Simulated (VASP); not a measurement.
Runs of VASP 6.6.1 on Sn. The structure is that of space group P6_3/mmc (No. 194), or close to it. The cells are those of the table. This isn't the form of Sn at room conditions, which is tetragonal (white tin).

```csv
cell,k mesh,gap on the mesh (eV),pressure (GPa)
"a = 3.235, b = 3.235, c = 10.696 Å, angles 90.0, 90.0, 120.0°, 4 atoms",12 × 12 × 4,none,(a)
"a = 3.281, b = 3.281, c = 10.849 Å, angles 90.0, 90.0, 120.0°, 4 atoms",12 × 12 × 4,none,(b)
"a = 3.326, b = 3.326, c = 10.998 Å, angles 90.0, 90.0, 120.0°, 4 atoms",12 × 12 × 4,none,0.1
"a = 3.326, b = 3.326, c = 10.998 Å, angles 90.0, 90.0, 120.0°, 4 atoms",11 × 11 × 3,none,-0.1
"a = 3.188, b = 3.188, c = 10.539 Å, angles 90.0, 90.0, 120.0°, 4 atoms",12 × 12 × 4,none,9.6
```

Alike in all rows: task single point; level PBEsol; potentials or basis VASP PAW PBE potentials, release 64 (Sn_d); no spin polarisation; cutoff (eV) 520; smearing fermi-dirac 0.1 eV.

**Question.** Fill in the values left out.

**Answer.** (a) 5.7; (b) 2.6.

Caveats: the PAW data sets were made with another functional, which shifts forces and pressure a little; spin-orbit coupling is left out, which moves the levels of the heavy elements; the cell stands under pressure (at least some runs).

A k mesh can miss the band edges, and the runs leave out spin-orbit coupling on Sn.

A gap of «none» marks levels without a gap at the run's occupations.

Timing: 5 timed runs behind this (PBEsol single point; inputs of 4 atoms) took 51 to 77 s of wall time each (median 58 s), on one MPI rank of Intel Xeon 6975P-C (Granite Rapids). Launch command: `mpirun -np 1 vasp_std > vasp.out`. The hosts were shared with other jobs.
